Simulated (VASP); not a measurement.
A run of VASP 6.6.1 is set up as follows.

File POSCAR:

```
AlP
1.0
    0.0000000000      2.6886644034      2.6886644034
    2.6886644034      0.0000000000      2.6886644034
    2.6886644034      2.6886644034      0.0000000000
P Al
1 1
Direct
    0.7500000000      0.7500000000      0.7500000000
    0.0000000000      0.0000000000      0.0000000000
```

Contents of INCAR.step1:

```
SYSTEM = AlP
  ALGO = Normal
  EDIFF = 1E-5
  ENCUT = 550
  GGA = PE
  GGA_COMPAT = .FALSE.
  ISMEAR = -1
  LASPH = .TRUE.
  LCHARG = .FALSE.
  LREAL = .FALSE.
  LWAVE = .TRUE.
  NBANDS = 11
  NELM = 120
  PREC = Accurate
  SIGMA = 0.05
```

File INCAR.step2:

```
SYSTEM = AlP
  ALGO = Normal
  EDIFF = 1E-6
  ENCUT = 550
  GGA_COMPAT = .FALSE.
  ISIF = 2
  ISMEAR = -1
  ISTART = 1
  LASPH = .TRUE.
  LCHARG = .FALSE.
  LMIXTAU = .TRUE.
  LREAL = .FALSE.
  LWAVE = .FALSE.
  METAGGA = R2SCAN
  NBANDS = 11
  NELM = 120
  PREC = Accurate
  SIGMA = 0.05
```

Contents of KPOINTS:

```
k-points
0
G
  8 8 8
  0 0 0
```

Potentials or basis: VASP PAW PBE potentials, release 64 (P, Al).

Command:

```console
$ cat potpaw_PBE.64/P/POTCAR potpaw_PBE.64/Al/POTCAR > POTCAR
$ cp INCAR.step1 INCAR
$ mpirun -np 1 vasp_std > vasp.out
$ cp INCAR.step2 INCAR
$ mpirun -np 1 vasp_std > vasp.out
```

Question: Estimate the band gap on the k mesh.

Answer: 1.82 eV (least direct gap 4.10 eV).

Question: What does it give for the pressure?

Answer: 5.3 GPa.

Caveat: the cell stands under pressure; the PAW data sets were made with another functional, which shifts forces and pressure a little. r2SCAN opens gaps a little over a GGA but as a rule still falls short of measured ones.

The r2SCAN single point behind this (2 atoms in its input) took 1.7 min (wall time) on one MPI rank of Intel Xeon 8259CL. The host was shared with other jobs.
